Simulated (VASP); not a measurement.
# Zn (P6_3/mmc) in VASP: a series of runs, part 2 of 3

VASP 6.6.1.

**3. Single point, PBE (14.60 Å³/atom)**

This run uses another cell than the first one, of 14.60 Å³/atom.

INCAR reads:

```
SYSTEM = Zn
PREC = Accurate
ENCUT = 520
EDIFF = 1E-6
ISMEAR = -1
SIGMA = 0.03
LREAL = .FALSE.
LASPH = .TRUE.
NELM = 80
ALGO = Normal
ISIF = 2
LWAVE = .FALSE.
LCHARG = .TRUE.
GGA = PE
LELF = .TRUE.
LVHAR = .TRUE.
NBANDS = 19
```

KPOINTS reads:

```
regular mesh
0
G
  18 18 8
  0 0 0
```

POSCAR reads:

```
Zn
1.0
    2.6287828538      0.0000000000      0.0000000000
   -1.3143914269      2.2765927324      0.0000000000
    0.0000000000      0.0000000000      4.8798445072
Zn
2
Direct
    0.3333333333      0.6666666667      0.2500000000
    0.6666666667      0.3333333333      0.7500000000
```

Potentials or basis: VASP PAW PBE potentials, release 64 (Zn).

Run with:

```
$ cat potpaw_PBE.64/Zn/POTCAR > POTCAR
$ mpirun -np 1 vasp_std > vasp.out
```

OUTCAR:

```text
SYSTEM = Zn
   PREC = Accurate
   ENCUT = 520
   EDIFF = 1E-6
   ISMEAR = -1
   LREAL = .FALSE.
   LASPH = .TRUE.
   NELM = 80
   ISIF = 2
   GGA = PE

 ion  position               nearest neighbor table
   1  0.333  0.667  0.250-   2 2.87   2 2.87   2 2.87   2 2.87   2 2.87   2 2.87
   2  0.667  0.333  0.750-   1 2.87   1 2.87   1 2.87   1 2.87   1 2.87   1 2.87

  LATTYP: Found a hexagonal cell.
 ALAT       =     2.6287828538
 C/A-ratio  =     1.8563132745

  Lattice vectors:

 A1 = (   2.6287828538,   0.0000000000,   0.0000000000)
 A2 = (  -1.3143914269,   2.2765927324,   0.0000000000)
 A3 = (   0.0000000000,   0.0000000000,   4.8798445072)

Analysis of symmetry for initial positions (statically):
=====================================================================
 Subroutine PRICEL returns:
 Original cell was already a primitive cell.

 Routine SETGRP: Setting up the symmetry group for a
 hexagonal supercell.

 Subroutine GETGRP returns: Found 24 space group operations
 (whereof 12 operations were pure point group operations)
 out of a pool of 24 trial point group operations.

The static configuration has the point symmetry D_3d.
 The point group associated with its full space group is D_6h.

Analysis of symmetry for dynamics (positions and initial velocities):
=====================================================================
 Subroutine PRICEL returns:
 Original cell was already a primitive cell.

 Routine SETGRP: Setting up the symmetry group for a
 hexagonal supercell.

 Subroutine GETGRP returns: Found 24 space group operations
 (whereof 12 operations were pure point group operations)
 out of a pool of 24 trial point group operations.

The dynamic configuration has the point symmetry D_3d.
 The point group associated with its full space group is D_6h.

 Subroutine INISYM returns: Found 24 space group operations
 (whereof 12 operations are pure point group operations),
 and found     1 'primitive' translations

----------------------------------------------------------------------------------------

                                     Primitive cell

  volume of cell :      29.2042

  direct lattice vectors                    reciprocal lattice vectors
     2.628782854  0.000000000  0.000000000     0.380404185  0.219626459  0.000000000
    -1.314391427  2.276592732  0.000000000     0.000000000  0.439252918  0.000000000
     0.000000000  0.000000000  4.879844507     0.000000000  0.000000000  0.204924562

  length of vectors
     2.628782854  2.628782854  4.879844507     0.439252918  0.439252918  0.204924562

  position of ions in fractional coordinates (direct lattice)
     0.333333333  0.666666667  0.250000000
     0.666666667  0.333333333  0.750000000

  ion indices of the primitive-cell ions
   primitive index   ion index
                 1           1
                 2           2

----------------------------------------------------------------------------------------

 KPOINTS: regular mesh

Automatic generation of k-mesh.
 Grid dimensions read from file:
 generate k-points for:   18   18    8

 Generating k-lattice:

  Cartesian coordinates                     Fractional coordinates (reciprocal lattice)
     0.021133566  0.012201470  0.000000000     0.055555556  0.000000000  0.000000000
     0.000000000  0.024402940  0.000000000     0.000000000  0.055555556  0.000000000
     0.000000000  0.000000000  0.025615570     0.000000000  0.000000000  0.125000000

  Length of vectors
     0.024402940  0.024402940  0.025615570

  Shift w.r.t. Gamma in fractional coordinates (k-lattice)
     0.000000000  0.000000000  0.000000000

 Subroutine IBZKPT returns following result:
 ===========================================

 Found    185 irreducible k-points:

 Following reciprocal coordinates:
            Coordinates               Weight
  0.000000  0.000000  0.000000      1.000000
  0.055556  0.000000  0.000000      6.000000
  0.111111  0.000000  0.000000      6.000000
  0.166667  0.000000  0.000000      6.000000
  0.222222  0.000000  0.000000      6.000000
  0.277778  0.000000  0.000000      6.000000
[... 16 lines left out ...]
  0.333333  0.111111  0.000000     12.000000
  0.388889  0.111111  0.000000     12.000000
 [... further k-points ...]
   k-points           NKPTS =    185   k-points in BZ     NKDIM =    185   number of bands    NBANDS=     19
   number of dos      NEDOS =    301   number of ions     NIONS =      2
   total plane-waves  NPLWV =  14400
   dimension x,y,z NGX =    20 NGY =   20 NGZ =   36
   dimension x,y,z NGXF=    40 NGYF=   40 NGZF=   72
   ions per type =               2
   NGX,Y,Z   is equivalent  to a cutoff of  12.65, 12.65, 12.26 a.u.
   NGXF,Y,Z  is equivalent  to a cutoff of  25.30, 25.30, 24.53 a.u.
 SYSTEM =  Zn
   PREC   = accura    normal or accurate (medium, high low for compatibility)
   ISTART =      0    job   : 0-new  1-cont  2-samecut
   ICHARG =      2    charge: 1-file 2-atom 10-const
   ISPIN  =      1    spin polarized calculation?
   LNONCOLLINEAR =      F non collinear calculations
   LSORBIT =      F    spin-orbit coupling
   LASPH  =      T    aspherical Exc in radial PAW
   ENCUT  =  520.0 eV  38.22 Ry    6.18 a.u.   4.89  4.89  9.07*2*pi/ulx,y,z
   NELM   =     80;   NELMIN=  2; NELMDL= -5     # of ELM steps
   EDIFF  = 0.1E-05   stopping-criterion for ELM
   LREAL  =      F    real-space projection
   EDIFFG = 0.1E-04   stopping-criterion for IOM
   NSW    =      0    number of steps for IOM
   IBRION =     -1    ionic relax: 0-MD 1-quasi-New 2-CG
   NFREE  =      0    steps in history (QN), initial steepest desc. (CG)
   ISIF   =      2    stress and relaxation
   ISYM   =      2    0-nonsym 1-usesym 2-fastsym
   POTIM  = 0.5000    time-step for ionic-motion
   TEBEG  =    0.0;   TEEND  =   0.0 temperature during run
   PSTRESS=    0.0 pullay stress
   NELECT =      24.0000    total number of electrons
   NUPDOWN=      -1.0000    fix difference up-down
   EMIN   =  10.00;   EMAX   =-10.00  energy-range for DOS
   EFERMI =   0.00;   METHOD = LEGACY
   ISMEAR =    -1;   SIGMA  =   0.03  broadening in eV -4-tet -1-fermi 0-gaus
   EFERMI_NEDOS =   21; number of points for ismear=-14 and -15
   IALGO  =     38    algorithm
   IMIX   =      4    mixing-type and parameters
     AMIX     =   0.40;   BMIX     =  1.00
     AMIX_MAG =   1.60;   BMIX_MAG =  1.00
  volume/ion in A,a.u.               =      14.60        98.54
  Fermi-wavevector in a.u.,A,eV,Ry     =   1.533427  2.897758 31.992735  2.351400
  Thomas-Fermi vector in A             =   2.640496
   LORBIT       =      0    0 simple, 1 ext, 2 COOP (PROOUT), +10 PAW based schemes
   GGA     = PE    functional components
[... 5 lines left out ...]
 non-spin polarized calculation
  energy-cutoff  :      520.00
  volume of cell :       29.20
 maximum number of plane-waves:       807
 NGX is ok and might be reduce to    20

 number of electron      24.0000032 magnetization

 Free energy of the ion-electron system (eV)
  ---------------------------------------------------
  ext. energy  EPLUGINS =         0.00000000
  ---------------------------------------------------
  free energy    TOTEN  =        -2.20357839 eV

  energy without entropy =       -2.20213889  energy(sigma->0) =       -2.20285864

 E-fermi :   3.5670     XC(G=0): -11.7667

 val. band max:        3.5529486678   @ k =   0.3333   0.2222   0.2500
 cond. band min:       3.6202761124   @ k =   0.5000   0.0000   0.5000
 fundamental gap:      0.0673274447
 Fermi energy:         3.5669996109

 k-point     1 :       0.0000    0.0000    0.0000
  band No.  band energies     occupation
      1      -7.3226      2.00000
      2      -5.3922      2.00000
      3      -4.6332      2.00000
      4      -4.3864      2.00000
      5      -4.3864      2.00000
      6      -4.3321      2.00000
[... 11 lines left out ...]
     18      22.9896      0.00000
     19      23.0265      0.00000

 k-point     2 :       0.0556    0.0000    0.0000
  band No.  band energies     occupation
      1      -7.2283      2.00000
      2      -5.3494      2.00000
      3      -4.6230      2.00000
      4      -4.3964      2.00000
      5      -4.3633      2.00000
      6      -4.3431      2.00000
[... 476 lines left out ...]
 k-point    24 :       0.3889    0.1111    0.0000
  band No.  band energies     occupation
      1      -5.0639      2.00000
      2      -4.9639      2.00000
      3      -4.8748      2.00000
      4      -4.3878      2.00000
      5      -4.2590      2.00000
      6      -4.2366      2.00000
[... 11 lines left out ...]
     18      16.8212      0.00000
     19      18.0541      0.00000

 [... further k-points ...]
[... 5 lines left out ...]
  --------------------------------------------------------------------------------------
  -------------------------------------------------------------------------------------
  Total        0.6047995      0.6047995      0.6020478      0.0000000     -0.0000000      0.0000000
  in kB       33.1799691     33.1799691     33.0290094      0.0000000     -0.0000000      0.0000000
  external PRESSURE =      33.1296492 kB  Pullay stress =       0.0000000 kB

 VOLUME and BASIS-vectors are now :
 -----------------------------------------------------------------------------
  energy-cutoff  :      520.00
  volume of cell :       29.20
      direct lattice vectors                 reciprocal lattice vectors
     2.628782854  0.000000000  0.000000000     0.380404185  0.219626459  0.000000000
    -1.314391427  2.276592732  0.000000000     0.000000000  0.439252918  0.000000000
     0.000000000  0.000000000  4.879844507     0.000000000  0.000000000  0.204924562

 POSITION                                       TOTAL-FORCE (eV/Angst)
 -----------------------------------------------------------------------------------
     -0.00000      1.51773      1.21996         0.000000     -0.000000      0.000000
      1.31439      0.75886      3.65988        -0.000000      0.000000      0.000000
 -----------------------------------------------------------------------------------
    total drift:                               -0.000000      0.000000      0.000000

  FREE ENERGIE OF THE ION-ELECTRON SYSTEM (eV)
  ---------------------------------------------------
  free  energy   TOTEN  =        -2.2035783870 eV

  energy  without entropy=       -2.2021388928  energy(sigma->0) =       -2.20285864
```

It took 65 s on 1 thread of Intel Xeon Platinum 8259CL at 2.50GHz (Skylake/Cascade Lake), shared host; peak memory 0.2 GiB.

Results:

```yaml
Free_energy: -2.2036 eV
Pressure: 3.3 GPa
Band_gap_on_the_k_mesh: zero (bands 12 and 13 overlap by 4.66 eV)
```

Caveat: the cell stands under pressure.

**4. Single point, PBE (14.91 Å³/atom)**

This run uses another cell than the first one, of 14.91 Å³/atom.

INCAR reads:

```
PREC = Accurate ; ENCUT = 520
EDIFF = 1E-7 ; ISMEAR = -1
SIGMA = 0.03 ; LREAL = F
LASPH = T ; NELM = 100
ALGO = Normal ; ISIF = 2
LWAVE = F ; LCHARG = F
GGA = PE ; NBANDS = 19
```

KPOINTS reads:

```
Automatic mesh
0
Gamma
  18 18 8
```

POSCAR reads:

```
Zn
1.0
    2.6469129636      0.0000000000      0.0000000000
   -1.3234564818      2.2922938681      0.0000000000
    0.0000000000      0.0000000000      4.9134996708
Zn
2
Direct
    0.3333333333      0.6666666667      0.2500000000
    0.6666666667      0.3333333333      0.7500000000
```

Potentials or basis: VASP PAW PBE potentials, release 64 (Zn).

Run with:

```
$ cat potpaw_PBE.64/Zn/POTCAR > POTCAR
$ mpirun -np 1 vasp_std > vasp.out
```

OUTCAR:

```text
PREC = Accurate
   ENCUT = 520
   EDIFF = 1E-7
   ISMEAR = -1
   LREAL = F
   LASPH = T
   NELM = 100
   ISIF = 2
   GGA = PE

 ion  position               nearest neighbor table
   1  0.333  0.667  0.250-   2 2.89   2 2.89   2 2.89   2 2.89   2 2.89   2 2.89
   2  0.667  0.333  0.750-   1 2.89   1 2.89   1 2.89   1 2.89   1 2.89   1 2.89

  LATTYP: Found a hexagonal cell.
 ALAT       =     2.6469129636
 C/A-ratio  =     1.8563132745

  Lattice vectors:

 A1 = (   2.6469129636,   0.0000000000,   0.0000000000)
[... 190 lines left out ...]
      3      -4.7186      2.00000
      4      -4.4814      2.00000
      5      -4.4814      2.00000
      6      -4.4294      2.00000
[... 505 lines left out ...]
      6      -4.3343      2.00000
[... 11 lines left out ...]
     18      16.4490      0.00000
     19      17.7504      0.00000

 [... further k-points ...]
[... 5 lines left out ...]
  --------------------------------------------------------------------------------------
  -------------------------------------------------------------------------------------
  Total        0.2511584      0.2511584      0.3542426      0.0000000      0.0000000      0.0000000
  in kB       13.4976244     13.4976244     19.0375249      0.0000000      0.0000000      0.0000000
  external PRESSURE =      15.3442579 kB  Pullay stress =       0.0000000 kB

 VOLUME and BASIS-vectors are now :
 -----------------------------------------------------------------------------
  energy-cutoff  :      520.00
  volume of cell :       29.81
      direct lattice vectors                 reciprocal lattice vectors
     2.646912964  0.000000000  0.000000000     0.377798595  0.218122121  0.000000000
    -1.323456482  2.292293868  0.000000000     0.000000000  0.436244242  0.000000000
     0.000000000  0.000000000  4.913499671     0.000000000  0.000000000  0.203520925

 POSITION                                       TOTAL-FORCE (eV/Angst)
 -----------------------------------------------------------------------------------
     -0.00000      1.52820      1.22837         0.000000      0.000000      0.000000
      1.32346      0.76410      3.68512        -0.000000     -0.000000      0.000000
 -----------------------------------------------------------------------------------
    total drift:                               -0.000000      0.000000      0.000000

  FREE ENERGIE OF THE ION-ELECTRON SYSTEM (eV)
  ---------------------------------------------------
  free  energy   TOTEN  =        -2.2126575445 eV

  energy  without entropy=       -2.2111774766  energy(sigma->0) =       -2.21191751
```

OSZICAR:

```text
N       E                     dE             d eps       ncg     rms          rms(c)
DAV:   1     0.113148771662E+03    0.11315E+03   -0.12367E+04  7294   0.201E+03
DAV:   2     0.267328414029E+01   -0.11048E+03   -0.10671E+03  7083   0.296E+02
DAV:   3    -0.240134585122E+01   -0.50746E+01   -0.50524E+01  7826   0.696E+01
DAV:   4    -0.243222039467E+01   -0.30875E-01   -0.30866E-01  7738   0.555E+00
DAV:   5    -0.243225914705E+01   -0.38752E-04   -0.38752E-04  7701   0.179E-01    0.415E+00
DAV:   6    -0.222689559974E+01    0.20536E+00   -0.79752E-01  7801   0.190E+01    0.310E+00
DAV:   7    -0.221729738716E+01    0.95982E-02   -0.27215E-02  8877   0.279E+00    0.159E+00
DAV:   8    -0.221264742441E+01    0.46500E-02   -0.17519E-03  9576   0.639E-01    0.472E-02
DAV:   9    -0.221265456084E+01   -0.71364E-05   -0.22261E-04  9357   0.189E-01    0.352E-02
DAV:  10    -0.221265808886E+01   -0.35280E-05   -0.20911E-05  7413   0.518E-02    0.299E-03
DAV:  11    -0.221265789288E+01    0.19597E-06   -0.84261E-08  6281   0.392E-03    0.179E-03
DAV:  12    -0.221265753514E+01    0.35775E-06   -0.22858E-08  4067   0.254E-03    0.891E-05
DAV:  13    -0.221265754450E+01   -0.93596E-08   -0.91855E-09  3781   0.885E-04
   1 F= -.22126575E+01 E0= -.22119175E+01  d E =-.148007E-02
```

It took 70 s on 1 thread of Intel Xeon Platinum 8259CL at 2.50GHz (Skylake/Cascade Lake), shared host; peak memory 0.2 GiB.

Results:

| Item | Value |
| --- | --- |
| Free energy | -2.2127 eV |
| Pressure | 1.5 GPa |
| Band gap on the k mesh | zero (bands 12 and 13 overlap by 4.66 eV) |

Stress tensor (GPa, compression positive):
```
1.35 0.00 0.00
0.00 1.35 0.00
0.00 0.00 1.90
```

Levels at points of the mesh, in eV from the Fermi level:
```
           k point  band 9  band 10  band 11  band 12  band 13  band 14  band 15  band 16
(0.00, 0.00, 0.00)   -7.51    -7.29    -7.29    -3.89    -3.19    13.65    17.30    17.53
(0.50, 0.00, 0.00)   -7.11    -7.09    -3.06    -2.34     2.51     3.40     4.05     5.59
(0.00, 0.00, 0.50)   -7.38    -7.38    -7.38    -7.38     4.49     4.49    18.85    18.85
(0.50, 0.00, 0.50)   -7.10    -7.10    -2.09    -2.09     0.00     0.00    10.11    10.11
```

[end of part 2 of 3]

The gap in the log of VASP goes by the Fermi energy; the results here count the filled bands.